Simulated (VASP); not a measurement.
A run of VASP 6.6.1 is set up as follows.

INCAR

```
SYSTEM = InSb
PREC = Accurate
ENCUT = 400
EDIFF = 1E-6
ISMEAR = 0
SIGMA = 0.02
LREAL = .False.
LASPH = .True.
NELM = 120
ALGO = Normal
ISIF = 2
LWAVE = .False.
LCHARG = .False.
LDIPOL = .True.
IDIPOL = 3
DIPOL = 0.5 0.5 0.500
GGA = PE
IVDW = 12
NBANDS = 16
GGA_COMPAT = .False.
NELMDL = -8
```

File KPOINTS:

```
Automatic mesh
0
Gamma
  9 9 1
  0 0 0
```

The input POSCAR:

```
InSb
1.0
    4.4300000000      0.0000000000      0.0000000000
   -2.2150000000      3.8364925388      0.0000000000
    0.0000000000      0.0000000000     28.0000000000
In Sb
1 1
Direct
    0.3333333333      0.6666666667      0.5118571429
    0.6666666667      0.3333333333      0.4881428571
```

Potentials or basis: VASP PAW PBE potentials, release 64 (In_d, Sb).

The run is started by

```console
$ cat potpaw_PBE.64/In_d/POTCAR potpaw_PBE.64/Sb/POTCAR > POTCAR
$ mpirun -np 1 vasp_std > vasp.out
```

What does it give for the band gap on the k mesh?

1.18 eV.

Predict the dispersion energy per atom.

-0.159 eV.

Forces in eV/Å, atoms in the order of the input:
```
In   0.000  0.000  0.654
Sb   0.000  0.000 -0.654
```

Caveat: spin-orbit coupling is left out, which moves the levels of the heavy elements.

Time and hardware: the PBE+D3(BJ) single point behind this (2 atoms in its input) took 2.2 min on one MPI rank of Intel Xeon 8481C. The host was shared with other jobs.
